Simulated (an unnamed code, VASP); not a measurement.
## Rb2MgGaC6N6 in VASP and in the unnamed code

File INCAR:

```
ALGO = Normal
EDIFF = 1E-7
EDIFFG = -0.04
ENCUT = 600
GGA = PE
IBRION = 2
ISIF = 3
ISMEAR = 0
LASPH = T
LCHARG = F
LREAL = Auto
LWAVE = F
NELM = 60
NSW = 90
PREC = Accurate
SIGMA = 0.1
```

Contents of KPOINTS:

```
k-points
0
Gamma
  4 4 4
```

The input POSCAR:

```
Rb2MgGaC6N6
1.0
    0.0000000000      5.1410000000      5.1410000000
    5.1410000000      0.0000000000      5.1410000000
    5.1410000000      5.1410000000      0.0000000000
Rb Mg Ga C N
2 1 1 6 6
Direct
    0.2500000000      0.2500000000      0.2500000000
    0.7500000000      0.7500000000      0.7500000000
    0.5000000000      0.5000000000      0.5000000000
    0.0000000000      0.0000000000      0.0000000000
    0.8156000800      0.1843999200      0.1843999200
    0.1843999200      0.8156000800      0.1843999200
    0.1843999200      0.1843999200      0.8156000800
    0.1843999200      0.8156000800      0.8156000800
    0.8156000800      0.1843999200      0.8156000800
    0.8156000800      0.8156000800      0.1843999200
    0.7018089900      0.2981910100      0.2981910100
    0.2981910100      0.7018089900      0.2981910100
    0.2981910100      0.2981910100      0.7018089900
    0.2981910100      0.7018089900      0.7018089900
    0.7018089900      0.2981910100      0.7018089900
    0.7018089900      0.7018089900      0.2981910100
```

Input for the unnamed code:

```yaml
crystal:
  lattice:
    - [0.0, 5.141, 5.141]
    - [5.141, 0.0, 5.141]
    - [5.141, 5.141, 0.0]
  atoms:
    - { symbol: Rb, position: [0.25, 0.25, 0.25] }
    - { symbol: Rb, position: [0.75, 0.75, 0.75] }
    - { symbol: Mg, position: [0.5, 0.5, 0.5] }
    - { symbol: Ga, position: [0.0, 0.0, 0.0] }
    - { symbol: C, position: [0.81560008, 0.18439992, 0.18439992] }
    - { symbol: C, position: [0.18439992, 0.81560008, 0.18439992] }
    - { symbol: C, position: [0.18439992, 0.18439992, 0.81560008] }
    - { symbol: C, position: [0.18439992, 0.81560008, 0.81560008] }
    - { symbol: C, position: [0.81560008, 0.18439992, 0.81560008] }
    - { symbol: C, position: [0.81560008, 0.81560008, 0.18439992] }
    - { symbol: "N", position: [0.70180899, 0.29819101, 0.29819101] }
    - { symbol: "N", position: [0.29819101, 0.70180899, 0.29819101] }
    - { symbol: "N", position: [0.29819101, 0.29819101, 0.70180899] }
    - { symbol: "N", position: [0.29819101, 0.70180899, 0.70180899] }
    - { symbol: "N", position: [0.70180899, 0.29819101, 0.70180899] }
    - { symbol: "N", position: [0.70180899, 0.70180899, 0.29819101] }
basis:
  ecutwfc: 420
kpoints:
  mp_grid: { grid: [4, 4, 4] }
hamiltonian:
  xc: pbe
scf:
  occupations: { method: gaussian, width: 0.1 }
  lower_state_search: "off"
output:
  forces: true
  stress: true
  eigenvalues: true
relax:
  adjacent_minimum: "off"
  f_tol: 0.04
  max_steps: 70
  cell: { stress_tol: 0.4 }
```

Alike in both runs: task relaxation of cell and atoms; functional PBE; k mesh 4 × 4 × 4; occupations gaussian, width 0.1 eV; no spin polarisation.

```csv
,VASP,unnamed code
version,VASP 6.6.1,unnamed code
potentials or method,"VASP PAW PBE potentials, release 64 (Rb_sv, Mg, Ga_d, C, N)","scalar-relativistic, plane waves, PAW"
plane-wave cutoff (eV),600,420
valence electrons in the cell,87,95
```

The unnamed code gave:

* gap on the k mesh at the Fermi level, each at its own relaxed structure (eV): none
* relaxed volume (Å³/atom): 20.09
* relaxed length of the cell vector where the two differ most in proportion (Å): 7.689

Q: Estimate VASP's values.

A: gap on the k mesh at the Fermi level, each at its own relaxed structure (eV): none; relaxed volume (Å³/atom): 20.28; relaxed length of the cell vector where the two differ most in proportion (Å): 7.713.

A gap of «none» marks a metal or a gap that the smearing closes. VASP's potentials hold 87 valence electrons a cell and the unnamed code's 95, so a difference there can come from the potentials and not from the codes.

Noted on VASP's run: the standard files for N, O and F lose accuracy on very short bonds; the volume moved by over 15 %.

Run times:

- unnamed code: 25 s of wall time on 1 thread of an AMD EPYC 9R45 (Zen 5), started by `dft run input.yaml --threads 1 --pin off --max-ram 2560MiB --backend cpu --events-out ev --progress --plain --runs-dir out`.

Each run was timed once on a shared host, so it is rough. The unnamed code's time covers its whole relaxation, of 7 steps. The unnamed code was a development build. These times show the scale of the cost.
